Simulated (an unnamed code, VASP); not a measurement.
BiC: VASP beside the unnamed code

```
CELL_PARAMETERS angstrom
0.00000 0.00000 3.27617
7.07327 0.00000 0.00000
-3.53663 6.12563 0.00000
ATOMIC_POSITIONS crystal
Bi 0.00000 0.50000 0.50000
Bi 0.00000 0.50000 0.00000
Bi 0.00000 0.00000 0.50000
Bi 0.00000 0.00000 0.00000
C 0.50000 0.33333 0.16667
C 0.50000 0.33333 0.66667
C 0.50000 0.83333 0.16667
C 0.50000 0.83333 0.66667
```

Alike in both runs: task single point; functional PBE; k mesh 8 × 6 × 6; occupations gaussian, width 0.1 eV; no spin polarisation.

|  | VASP | unnamed code |
| --- | --- | --- |
| version | VASP 6.6.1 | unnamed code |
| potentials or method | VASP PAW PBE potentials, release 64 (Bi_d, C) | scalar-relativistic, plane waves, PAW |
| plane-wave cutoff (eV) | 600 | 420 |
| valence electrons in the cell | 76 | 76 |

```csv
,VASP,unnamed code,unnamed code less VASP
gap on the k mesh at the Fermi level (eV),none,none,-
pressure (GPa),0.1,0.0,-0.09
"traceless stress, the component that is largest in VASP (GPa)",-0.27,-0.26,+0.005
```

A gap of «none» marks a metal or a gap that the smearing closes. The functional is the same, so the differences come from potentials, cutoffs and numerics.

Spin-orbit coupling is off throughout.

How long it took:

- unnamed code: 17 s of wall time on 1 thread of an Intel Xeon 6975P-C (Granite Rapids), started by `dft run input.yaml --threads 1 --pin off --max-ram 2560MiB --backend cpu --events-out ev --progress --plain --runs-dir out`.

Each run was timed once on a host shared with other jobs, which can slow it. A time includes anything else that the run computed. The unnamed code was a development build. These times show the scale of the cost.
